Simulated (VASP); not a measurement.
**K2GaAgCl6: single point with LDA**

The system is K2GaAgCl6.

```
CELL_PARAMETERS angstrom
0.00000 5.11253 5.11253
5.11253 0.00000 5.11253
5.11253 5.11253 0.00000
ATOMIC_POSITIONS crystal
K 0.75000 0.75000 0.75000
K 0.25000 0.25000 0.25000
Ga 0.00000 0.00000 0.00000
Ag 0.50000 0.50000 0.50000
Cl 0.76478 0.23522 0.23522
Cl 0.23522 0.23522 0.76478
Cl 0.23522 0.76478 0.76478
Cl 0.23522 0.76478 0.23522
Cl 0.76478 0.23522 0.76478
Cl 0.76478 0.76478 0.23522
```

```yaml
Program: VASP 6.6.1
Task: single point
Functional: LDA
Potentials_or_basis: VASP PAW LDA potentials, release 64 (K_sv, Ga_d, Ag, Cl)
Cutoff: 400 eV
k_mesh: 3 × 3 × 3
Occupations: gaussian, width 0.01 eV
Spin: no spin polarisation
Dipole_correction: no
k_mesh_for_the_DOS: 5 × 5 × 5
Occupations_for_the_DOS: tetrahedron
Further_INCAR_settings: ALGO = Normal; EDIFF = 1e-06
```

```yaml
Valence_electrons_inside_the_program's_atomic_spheres: K 7.51; Ga 11.43; Ag 9.70; Cl 5.08
```

Levels at points of the mesh, in eV from the valence-band top:
```csv
k point,band 39,band 40,band 41,band 42,band 43,band 44,band 45,band 46
"(0.00, 0.00, 0.00)",-0.65,-0.65,0.00,0.00,0.66,4.21,5.36,5.36
```

Run time: 2.2 min on 1 thread of Intel Xeon 8481C, with other jobs on the host, peak memory 0.28 GiB.
